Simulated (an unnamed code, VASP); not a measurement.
One calculation of Hf, two programs

```
CELL_PARAMETERS angstrom
4.01635 0.00000 0.00000
0.00000 4.01635 0.00000
0.00000 0.00000 4.01635
ATOMIC_POSITIONS crystal
Hf 0.00000 0.50000 0.50000
Hf 0.50000 0.00000 0.50000
Hf 0.50000 0.50000 0.00000
```

Alike in both runs: task relaxation of cell and atoms; functional PBE; k mesh 4 × 4 × 4; occupations gaussian, width 0.1 eV; no spin polarisation.

|  | VASP | unnamed code |
| --- | --- | --- |
| version | VASP 6.6.1 | unnamed code |
| potentials or method | VASP PAW PBE potentials, release 64 (Hf_pv), cutoff 600 eV | scalar-relativistic, plane waves, PAW |
| valence electrons in the cell | 30 | 78 |

|  | VASP | unnamed code | unnamed code less VASP |
| --- | --- | --- | --- |
| gap on the k mesh at the Fermi level, each at its own relaxed structure (eV) | none | none | - |
| relaxed volume (Å³/atom) | 26.02 | 26.07 | +0.055 |
| relaxed length of the cell vector where the two differ most in proportion (Å) | 4.274 | 4.277 | +0.0030 |

A gap of «none» marks a metal or a gap that the smearing closes. VASP's potentials hold 30 valence electrons a cell and the unnamed code's 78, so a difference there can come from the potentials and not from the codes.

The k mesh is coarse, so the values compare programs but aren't converged. Neither program's run includes spin-orbit coupling. Noted on VASP's run: the volume moved by over 15 %.

Cost of the runs:

|  | VASP | unnamed code |
| --- | --- | --- |
| wall time | not given | 20 s |
| run on | 1 core | 1 thread |
| processor | Intel Xeon 8259CL | Arm Neoverse N1 |
| launch command | `mpirun -np 1 vasp_std > vasp.out` | `dft run input.yaml --threads 1 --pin off --max-ram 2560MiB --backend cpu --events-out ev --progress --plain --runs-dir out` |

Each time is that of a single run on a shared host, so it is rough. The unnamed code's time covers its whole relaxation, of 5 steps. The unnamed code was a development build.
